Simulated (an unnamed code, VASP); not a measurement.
# One calculation of SnTe, two programs

```
Sn Te
1.0
    -0.07222    3.58398    3.58398
     3.58398   -0.07222    3.58398
     3.51177    3.51177    0.00000
Sn Te
1 1
Cartesian
  0.0000 0.0000 -0.0295
  1.7559 1.7559 1.8215
```

Change from the starting cell: shear_xy strain -4.0%.

Alike in both runs: task single point; functional HSE06; k mesh 4 × 4 × 4; occupations fermi-dirac, width 0.02 eV; no spin polarisation.

|  | VASP | unnamed code |
| --- | --- | --- |
| version | VASP 6.6.1 | unnamed code |
| potentials or method | VASP PAW PBE potentials, release 64 (Sn_d, Te) | plane waves, PAW |
| plane-wave cutoff (eV) | 520 | 420 |
| valence electrons in the cell | 20 | 30 |

The unnamed code gave:

- pressure (GPa): -0.1
- traceless stress, the component that is largest in VASP (GPa): -0.46
- rms of the force components (eV/Å): 0.017

Question: What did VASP give for the same quantities?

Answer: Pressure (GPa): -0.2; traceless stress, the component that is largest in VASP (GPa): -0.44; rms of the force components (eV/Å): 0.017.

Atom by atom the forces differ by 0.001 eV/Å (rms over components). VASP's potentials hold 20 valence electrons a cell and the unnamed code's 30, so a difference there can come from the potentials and not from the codes. The unnamed code's warnings: stress exchange threshold loose, stress scf threshold loose.

Neither program's run includes spin-orbit coupling.
